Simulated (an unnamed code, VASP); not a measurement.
Ir in VASP and in the unnamed code

Contents of POSCAR:

```
Ir
1.0
    4.3480506925      0.0000000000      0.0000000000
   -2.1740253462      3.7655223566      0.0000000000
    0.0000000000      0.0000000000      2.6838798638
Ir
3
Direct
    0.0000000000      1.0000000000      0.0000000000
    0.3333333333      0.6666666667      0.5000000000
    0.6666666667      0.3333333333      0.5000000000
```

Contents of INCAR.step1:

```
SYSTEM = Ir
ALGO     = Normal         ! electronic algorithm
EDIFF    = 1E-4           ! SCF threshold, eV
ENCUT    = 520            ! plane-wave cutoff, eV
GGA      = PE             ! functional
ISMEAR   = -1             ! smearing method
ISPIN    = 2              ! spin polarisation
LASPH    = .TRUE.         ! aspherical terms in the spheres
LCHARG   = .FALSE.        ! write CHGCAR
LMAXMIX  = 4              ! l up to which the mixer works
LREAL    = .FALSE.        ! projectors in reciprocal space
LWAVE    = .TRUE.         ! write WAVECAR
MAGMOM   = 1 1 1          ! initial moments
NBANDS   = 24             ! bands
NELM     = 150            ! most SCF steps
PREC     = Accurate       ! precision mode
SIGMA    = 0.05           ! smearing width, eV
```

The input INCAR.step2:

```
SYSTEM = Ir
ALGO     = Normal         ! electronic algorithm
EDIFF    = 1E-6           ! SCF threshold, eV
ENCUT    = 520            ! plane-wave cutoff, eV
ISIF     = 2              ! what is computed and relaxed
ISMEAR   = -1             ! smearing method
ISPIN    = 2              ! spin polarisation
ISTART   = 1            
LASPH    = .TRUE.         ! aspherical terms in the spheres
LCHARG   = .FALSE.        ! write CHGCAR
LMAXMIX  = 4              ! l up to which the mixer works
LMIXTAU  = .TRUE.       
LORBIT   = 11             ! projections on sites
LREAL    = .FALSE.        ! projectors in reciprocal space
LWAVE    = .FALSE.        ! write WAVECAR
MAGMOM   = 1 1 1          ! initial moments
METAGGA  = R2SCAN         ! meta-GGA
NBANDS   = 24             ! bands
NELM     = 150            ! most SCF steps
PREC     = Accurate       ! precision mode
SIGMA    = 0.05           ! smearing width, eV
```

Contents of KPOINTS:

```
k-points
0
G
  11 11 15
  0 0 0
```

Input for the unnamed code:

```yaml
crystal:
  lattice:
    - [4.3480504394, 0.0, 0.0]
    - [-2.1740252197, 3.7655221375, 0.0]
    - [0.0, 0.0, 2.6838794666]
  atoms:
    - { symbol: Ir, position: [0.0, 0.0, 0.0], spin: 1.0 }
    - { symbol: Ir, position: [0.3333333333, 0.6666666667, 0.5], spin: 1.0 }
    - { symbol: Ir, position: [0.6666666667, 0.3333333333, 0.5], spin: 1.0 }
hamiltonian:
  xc: r2scan
  pseudopotentials:
    kind: paw
    paw:
      Ir: "pseudopotentials/Ir.paw"
basis:
  ecutwfc: 500
  fft_grid_basis: typed
kpoints:
  mp_grid: { grid: [11, 11, 15], shift: [0, 0, 0] }
magnetization:
  spin_polarized: true
scf:
  occupations: { method: fermi_dirac, width: 0.05 }
```

Alike in both runs: task single point; functional r2SCAN; k mesh 11 × 11 × 15; occupations fermi-dirac, width 0.05 eV; collinear spin.

|  | VASP | unnamed code |
| --- | --- | --- |
| version | VASP 6.6.1 | unnamed code |
| potentials or method | VASP PAW PBE potentials, release 64 (Ir) | plane waves (500 eV) with PAW, scalar-relativistic |
| plane-wave cutoff (eV) | 520 | 500 |
| valence electrons in the cell | 27 | 51 |

```tsv
	VASP	unnamed code	unnamed code less VASP
net moment per atom (μB)	0.00	0.00	0.000
```

VASP's potentials were made for PBE, not for r2SCAN. The functional is the same, so the differences come from potentials, cutoffs and numerics. VASP's potentials hold 27 valence electrons a cell and the unnamed code's 51, so a difference there can come from the potentials and not from the codes. The unnamed code's warnings: seeded moment not kept, stability check not made.

Neither program's run includes spin-orbit coupling.

Time and hardware:

- unnamed code: 68 s of wall time on 2 threads of an Intel Xeon 6975P-C (Granite Rapids), started by `dft run input.yaml --threads 2 --pin off --max-ram 6144MiB --backend cpu --events-out ev --progress --plain --runs-dir out`.

Each run was timed once on a shared host, so it is rough. A run may also have computed things that aren't shown. The unnamed code was a development build. These times show the scale of the cost.
